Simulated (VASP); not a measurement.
A run of VASP 6.6.1 is set up as follows.

Contents of INCAR:

```
SYSTEM = AsPt4
  PREC = Accurate
  ENCUT = 500
  EDIFF = 1E-6
  ISMEAR = 0
  SIGMA = 0.1
  LREAL = .False.
  LASPH = .True.
  NELM = 120
  ALGO = Normal
  ISIF = 2
  LWAVE = .False.
  LCHARG = .False.
  GGA = PE
  NBANDS = 30
  GGA_COMPAT = .False.
```

The input KPOINTS:

```
Automatic mesh
0
Gamma
  4 4 4
  0 0 0
```

File POSCAR:

```
AsPt4
1.0
    4.4213563800      0.0000000000      0.0000000000
    0.0000000000      4.4213563800      0.0000000000
    0.0000000000      0.0000000000      4.4213563800
As Pt
1 4
Direct
    0.0000000000      0.0000000000      0.0000000000
    0.5000000000      0.0000000000      0.0000000000
    0.0000000000      0.5000000000      0.0000000000
    0.0000000000      0.0000000000      0.5000000000
    0.5000000000      0.5000000000      0.5000000000
```

Potentials or basis: VASP PAW PBE potentials, release 64 (As, Pt).

Command:

```sh
$ cat potpaw_PBE.64/As/POTCAR potpaw_PBE.64/Pt/POTCAR > POTCAR
$ mpirun -np 1 vasp_std > vasp.out
```

Task: What does it give for the band gap on the k mesh?

Result: Zero (an odd number of electrons rules out a gap without spin polarisation).

Task: Estimate the pressure.

Result: 22.2 GPa.

Caveat: the cell stands under pressure; spin-orbit coupling is left out, which moves the levels of the heavy elements.

The PBE single point behind this (5 atoms in its input) took 22 s (wall time) on one MPI rank of Intel Xeon 8481C. The host was shared with other jobs.
